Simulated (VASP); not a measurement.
# Cr (Im-3m) in VASP: notebook

The runs below take Cr through single point, relaxation of cell and atoms, with PBE+D3(BJ).

Everything below comes from runs of VASP 6.6.1. Logs are shortened: lines on timing, memory, paths and dates and some standing lists are left out, and cuts for length are marked.

**1. The cell of the first run**

Symmetry: Im-3m, No. 229, cubic system. Conventional cell: a = 2.822 Å, b = 2.822 Å, c = 2.822 Å, α = 90.00°, β = 90.00°, γ = 90.00°. Within 3.2 Å of Cr (site symmetry m-3m) lie 14 Cr at 2.44 to 2.82 Å.

**2. Single point, PBE+D3(BJ)**

INCAR reads:

```
PREC = Accurate ; ENCUT = 500
EDIFF = 1E-6 ; ISMEAR = 0
SIGMA = 0.1 ; LREAL = False
LASPH = True ; NELM = 120
ALGO = Normal ; ISIF = 2
LWAVE = False ; LCHARG = False
GGA = PE ; IVDW = 12
NBANDS = 12 ; GGA_COMPAT = False
```

KPOINTS reads:

```
Automatic mesh
0
Gamma
  20 20 20
```

POSCAR reads:

```
Cr
1.0
   -1.4108731962      1.4108731962      1.4108731962
    1.4108731962     -1.4108731962      1.4108731962
    1.4108731962      1.4108731962     -1.4108731962
Cr
1
Direct
    0.0000000000      0.0000000000      0.0000000000
```

Potentials or basis: VASP PAW PBE potentials, release 64 (Cr_pv).

Launch:

```sh
> cat potpaw_PBE.64/Cr_pv/POTCAR > POTCAR
> mpirun -np 1 vasp_std > vasp.out
```

OUTCAR:

```text
PREC = Accurate
   ENCUT = 500
   EDIFF = 1E-6
   ISMEAR = 0
   LREAL = False
   LASPH = True
   NELM = 120
   ISIF = 2
   GGA = PE
   IVDW = 12
 IVDW          = 12

 ion  position               nearest neighbor table
   1  0.000  0.000  0.000-

  LATTYP: Found a body centered cubic cell.
 ALAT       =     2.8217463924

  Lattice vectors:

 A1 = (  -1.4108731962,   1.4108731962,   1.4108731962)
 A2 = (   1.4108731962,  -1.4108731962,   1.4108731962)
 A3 = (   1.4108731962,   1.4108731962,  -1.4108731962)

Analysis of symmetry for initial positions (statically):
=====================================================================
 Subroutine PRICEL returns:
 Original cell was already a primitive cell.

 Routine SETGRP: Setting up the symmetry group for a
 body centered cubic supercell.

 Subroutine GETGRP returns: Found 48 space group operations
 (whereof 48 operations were pure point group operations)
 out of a pool of 48 trial point group operations.

The static configuration has the point symmetry O_h .

Analysis of symmetry for dynamics (positions and initial velocities):
=====================================================================
 Subroutine PRICEL returns:
 Original cell was already a primitive cell.

 Routine SETGRP: Setting up the symmetry group for a
 body centered cubic supercell.

 Subroutine GETGRP returns: Found 48 space group operations
 (whereof 48 operations were pure point group operations)
 out of a pool of 48 trial point group operations.

The dynamic configuration has the point symmetry O_h .

 Subroutine INISYM returns: Found 48 space group operations
 (whereof 48 operations are pure point group operations),
 and found     1 'primitive' translations

----------------------------------------------------------------------------------------

                                     Primitive cell

  volume of cell :      11.2337

  direct lattice vectors                    reciprocal lattice vectors
    -1.410873196  1.410873196  1.410873196     0.000000000  0.354390459  0.354390459
     1.410873196 -1.410873196  1.410873196     0.354390459  0.000000000  0.354390459
     1.410873196  1.410873196 -1.410873196     0.354390459  0.354390459  0.000000000

  length of vectors
     2.443704059  2.443704059  2.443704059     0.501183794  0.501183794  0.501183794

  position of ions in fractional coordinates (direct lattice)
     0.000000000  0.000000000  0.000000000

  ion indices of the primitive-cell ions
   primitive index   ion index
                 1           1

----------------------------------------------------------------------------------------

 KPOINTS: Automatic mesh

Automatic generation of k-mesh.
 Grid dimensions read from file:
 generate k-points for:   20   20   20

 Generating k-lattice:

  Cartesian coordinates                     Fractional coordinates (reciprocal lattice)
     0.000000000  0.017719523  0.017719523     0.050000000  0.000000000  0.000000000
     0.017719523  0.000000000  0.017719523     0.000000000  0.050000000  0.000000000
     0.017719523  0.017719523  0.000000000     0.000000000  0.000000000  0.050000000

  Length of vectors
     0.025059190  0.025059190  0.025059190

  Shift w.r.t. Gamma in fractional coordinates (k-lattice)
     0.000000000  0.000000000  0.000000000

 Subroutine IBZKPT returns following result:
 ===========================================

 Found    256 irreducible k-points:

 Following reciprocal coordinates:
            Coordinates               Weight
  0.000000  0.000000  0.000000      1.000000
  0.050000  0.000000  0.000000     12.000000
  0.100000  0.000000  0.000000     12.000000
  0.150000  0.000000  0.000000     12.000000
  0.200000  0.000000  0.000000     12.000000
  0.250000  0.000000  0.000000     12.000000
[... 16 lines left out ...]
  0.200000  0.100000  0.000000     48.000000
  0.250000  0.100000  0.000000     48.000000
 [... further k-points ...]
   k-points           NKPTS =    256   k-points in BZ     NKDIM =    256   number of bands    NBANDS=     12
   number of dos      NEDOS =    301   number of ions     NIONS =      1
   total plane-waves  NPLWV =   5832
   dimension x,y,z NGX =    18 NGY =   18 NGZ =   18
   dimension x,y,z NGXF=    36 NGYF=   36 NGZF=   36
   ions per type =               1
   NGX,Y,Z   is equivalent  to a cutoff of  12.25, 12.25, 12.25 a.u.
   NGXF,Y,Z  is equivalent  to a cutoff of  24.49, 24.49, 24.49 a.u.
 SYSTEM =  unknown system
   PREC   = accura    normal or accurate (medium, high low for compatibility)
   ISTART =      0    job   : 0-new  1-cont  2-samecut
   ICHARG =      2    charge: 1-file 2-atom 10-const
   ISPIN  =      1    spin polarized calculation?
   LNONCOLLINEAR =      F non collinear calculations
   LSORBIT =      F    spin-orbit coupling
   LASPH  =      T    aspherical Exc in radial PAW
   ENCUT  =  500.0 eV  36.75 Ry    6.06 a.u.   4.46  4.46  4.46*2*pi/ulx,y,z
   NELM   =    120;   NELMIN=  2; NELMDL= -5     # of ELM steps
   EDIFF  = 0.1E-05   stopping-criterion for ELM
   LREAL  =      F    real-space projection
   EDIFFG = 0.1E-04   stopping-criterion for IOM
   NSW    =      0    number of steps for IOM
   IBRION =     -1    ionic relax: 0-MD 1-quasi-New 2-CG
   NFREE  =      0    steps in history (QN), initial steepest desc. (CG)
   ISIF   =      2    stress and relaxation
   ISYM   =      2    0-nonsym 1-usesym 2-fastsym
   POTIM  = 0.5000    time-step for ionic-motion
   TEBEG  =    0.0;   TEEND  =   0.0 temperature during run
   PSTRESS=    0.0 pullay stress
   NELECT =      12.0000    total number of electrons
   NUPDOWN=      -1.0000    fix difference up-down
   EMIN   =  10.00;   EMAX   =-10.00  energy-range for DOS
   EFERMI =   0.00;   METHOD = LEGACY
   ISMEAR =     0;   SIGMA  =   0.10  broadening in eV -4-tet -1-fermi 0-gaus
   EFERMI_NEDOS =   21; number of points for ismear=-14 and -15
   IALGO  =     38    algorithm
   IMIX   =      4    mixing-type and parameters
     AMIX     =   0.40;   BMIX     =  1.00
     AMIX_MAG =   1.60;   BMIX_MAG =  1.00
  volume/ion in A,a.u.               =      11.23        75.81
  Fermi-wavevector in a.u.,A,eV,Ry     =   1.673506  3.162468 38.104779  2.800622
  Thomas-Fermi vector in A             =   2.758465
   LORBIT       =      0    0 simple, 1 ext, 2 COOP (PROOUT), +10 PAW based schemes
   GGA     = PE    functional components
   LHFCALC =     F    Hartree Fock is set to
   AEXX    =    0.0000 exact exchange contribution
   IVDW    =    12    specifies the selected vdW correction
   LEPSILON=     F    determine dielectric tensor
   LRPA    =     F    only Hartree local field effects (RPA)
 non-spin polarized calculation
 Gauss-broadening in eV      SIGMA  =   0.10
  energy-cutoff  :      500.00
  volume of cell :       11.23
 maximum number of plane-waves:       321
 NGX is ok and might be reduce to    18
   NGX =  9   NGY =  9   NGZ =  9

 number of electron      12.0000010 magnetization

 Free energy of the ion-electron system (eV)
  ---------------------------------------------------
  ext. energy  EPLUGINS =         0.00000000
  ---------------------------------------------------
  free energy    TOTEN  =        -9.51219214 eV

  energy without entropy =       -9.50888633  energy(sigma->0) =       -9.51053923

 E-fermi :  11.3947     XC(G=0): -13.8362

 val. band max:       11.3911855948   @ k =  -0.1500   0.2000   0.1000
 cond. band min:      11.4114590336   @ k =   0.1500   0.0500  -0.0000
 fundamental gap:      0.0202734388
 Fermi energy:        11.3946654140

 k-point     1 :       0.0000    0.0000    0.0000
  band No.  band energies     occupation
      1     -31.3123      2.00000
      2     -31.3123      2.00000
      3     -31.3123      2.00000
      4       3.4190      2.00000
      5      10.4279      2.00000
      6      10.4279      2.00000
      7      10.4279      2.00000
      8      12.5567      0.00000
      9      12.5567      0.00000
     10      18.5010      0.00000
     11      33.8948      0.00000
     12      33.8948      0.00000

 k-point     2 :       0.0500    0.0000    0.0000
  band No.  band energies     occupation
      1     -31.3378      2.00000
      2     -31.3201      2.00000
      3     -31.3124      2.00000
      4       3.5320      2.00000
      5      10.3832      2.00000
      6      10.4210      2.00000
      7      10.5054      2.00000
      8      12.5054      0.00000
      9      12.5598      0.00000
     10      18.5010      0.00000
     11      33.6491      0.00000
     12      33.8704      0.00000

 k-point     3 :       0.1000    0.0000    0.0000
  band No.  band energies     occupation
      1     -31.4120      2.00000
      2     -31.3426      2.00000
      3     -31.3129      2.00000
      4       3.8632      2.00000
      5      10.2554      2.00000
      6      10.3897      2.00000
      7      10.7336      2.00000
      8      12.3791      0.00000
      9      12.5701      0.00000
     10      18.5010      0.00000
     11      32.9353      0.00000
     12      33.7269      0.00000
[... 286 lines left out ...]
 k-point    23 :       0.2000    0.1000    0.0000
  band No.  band energies     occupation
      1     -31.8530      2.00000
      2     -31.4733      2.00000
      3     -31.3478      2.00000
      4       6.0370      2.00000
      5       9.5751      2.00000
      6       9.8460      2.00000
      7      12.0689      0.00000
      8      12.4904      0.00000
      9      12.8183      0.00000
     10      18.5003      0.00000
     11      28.6270      0.00000
     12      30.7116      0.00000

 k-point    24 :       0.2500    0.1000    0.0000
  band No.  band energies     occupation
      1     -31.9874      2.00000
      2     -31.5290      2.00000
      3     -31.3505      2.00000
      4       6.6420      2.00000
      5       9.3371      2.00000
      6       9.8958      2.00000
      7      12.1670      0.00000
      8      12.8506      0.00000
      9      13.2042      0.00000
     10      18.4999      0.00000
     11      26.8091      0.00000
     12      29.8629      0.00000

 [... further k-points ...]

------------------------ aborting loop because EDIFF is reached ----------------------------------------

 Edisp (eV)   -0.50966

 E8    (eV) :    -0.2268

  FORCE on cell =-STRESS in cart. coord.  units (eV):
  Direction    XX          YY          ZZ          XY          YZ          ZX
  --------------------------------------------------------------------------------------
  -------------------------------------------------------------------------------------
  Total      -0.04711    -0.04711    -0.04711     0.00000    -0.00000     0.00000
  in kB      -6.71916    -6.71916    -6.71916     0.00000    -0.00000     0.00000
  external pressure =       -6.72 kB  Pullay stress =        0.00 kB

 VOLUME and BASIS-vectors are now :
 -----------------------------------------------------------------------------
  energy-cutoff  :      500.00
  volume of cell :       11.23
      direct lattice vectors                 reciprocal lattice vectors
    -1.410873196  1.410873196  1.410873196     0.000000000  0.354390459  0.354390459
     1.410873196 -1.410873196  1.410873196     0.354390459  0.000000000  0.354390459
     1.410873196  1.410873196 -1.410873196     0.354390459  0.354390459  0.000000000

 POSITION                                       TOTAL-FORCE (eV/Angst)
 -----------------------------------------------------------------------------------
      0.00000      0.00000      0.00000        -0.000000      0.000000     -0.000000
 -----------------------------------------------------------------------------------
    total drift:                                0.000000      0.000000      0.000000

  FREE ENERGIE OF THE ION-ELECTRON SYSTEM (eV)
  ---------------------------------------------------
  free  energy   TOTEN  =       -10.0218563602 eV

  energy  without entropy=      -10.0185505490  energy(sigma->0) =      -10.02020345
```

It took 20 s on 1 thread of Intel Xeon 6975P-C, shared host; peak memory 0.15 GiB.

Results:

```
Free energy                : -10.0219 eV
Pressure                   : -0.7 GPa
Band gap on the k mesh     : zero (band 6 reaches 13.92 eV, above the bottom of band 7 at 10.43 eV)
Dispersion energy per atom : -0.510 eV
```

Caveat: the run has no spin polarisation; pairwise dispersion overbinds metals, which lowers pressure and volume.

**3. Relaxation of cell and atoms, PBE+D3(BJ)**

This run uses another cell than the first one, of 11.55 Å³/atom, 1.028 times its volume.

INCAR reads:

```
SYSTEM = Cr
PREC = Accurate
ENCUT = 500
EDIFF = 1E-7
ISMEAR = 0
SIGMA = 0.1
LREAL = .FALSE.
LASPH = .TRUE.
NELM = 120
ALGO = Normal
ISIF = 3
LWAVE = .FALSE.
LCHARG = .FALSE.
GGA = PE
IVDW = 12
IBRION = 2
NSW = 70
EDIFFG = -0.005
GGA_COMPAT = .FALSE.
NELMIN = 4
```

KPOINTS reads:

```
regular mesh
0
G
  20 20 20
  0 0 0
```

POSCAR reads:

```
Cr
1.0
   -1.4239150034      1.4239150034      1.4239150034
    1.4239150034     -1.4239150034      1.4239150034
    1.4239150034      1.4239150034     -1.4239150034
Cr
1
Direct
    0.0000000000      0.0000000000      0.0000000000
```

Potentials or basis: VASP PAW PBE potentials, release 64 (Cr_pv).

Launch:

```sh
> cat potpaw_PBE.64/Cr_pv/POTCAR > POTCAR
> mpirun -np 1 vasp_std > vasp.out
```

It took 43 s on 1 thread of Intel Xeon 6975P-C, shared host; peak memory 0.15 GiB.

Results (log left out):

```yaml
Free_energy: -10.0223 eV
Relaxed_volume: 11.21 Å³/atom
Relaxed_cell: a = 2.442 Å, b = 2.442 Å, c = 2.442 Å, α = 109.47°, β = 109.47°, γ = 109.47°
Space_group_after_relaxing_to_0.05_Å: Im-3m (No. 229)
Energy_gained_by_relaxing: 8.5 meV/atom
Ionic_steps: 4
Pressure_after_relaxing: 0.0 GPa
Band_gap_on_the_k_mesh: zero (band 6 reaches 13.96 eV, above the bottom of band 7 at 10.46 eV)
Dispersion_energy_per_atom: -0.511 eV
```

The path:
| step | energy change (eV) | largest force (eV/Å) | pressure (GPa) | volume (Å³) |
| --- | --- | --- | --- | --- |
| 1 | 0.0000 | 0.0000 | -7.82 | 11.55 |
| 2 | 0.0200 | 0.0000 | 16.53 | 10.63 |
| 3 | -0.0085 | 0.0000 | -0.16 | 11.21 |
| 4 | -0.0085 | 0.0000 | 0.04 | 11.21 |

Final structure:
```
CELL_PARAMETERS angstrom
-1.40980 1.40980 1.40980
1.40980 -1.40980 1.40980
1.40980 1.40980 -1.40980
ATOMIC_POSITIONS crystal
Cr 0.00000 0.00000 0.00000
```

Levels at points of the mesh, in eV from the Fermi level:
| k point | band 4 | band 5 | band 6 | band 7 | band 8 | band 9 |
| --- | --- | --- | --- | --- | --- | --- |
| (0.00, 0.00, 0.00) | -7.98 | -0.97 | -0.97 | -0.97 | 1.17 | 1.17 |
| (0.50, 0.00, 0.00) | -4.60 | -2.58 | 1.17 | 1.18 | 1.52 | 2.94 |
| (0.50, 0.50, 0.50) | -4.52 | -4.52 | 2.53 | 2.53 | 2.53 | 7.10 |

Caveat: the run has no spin polarisation; pairwise dispersion overbinds metals, which lowers pressure and volume. Spin polarisation is off, so any magnetic state and its effect on volume and gap are missing.
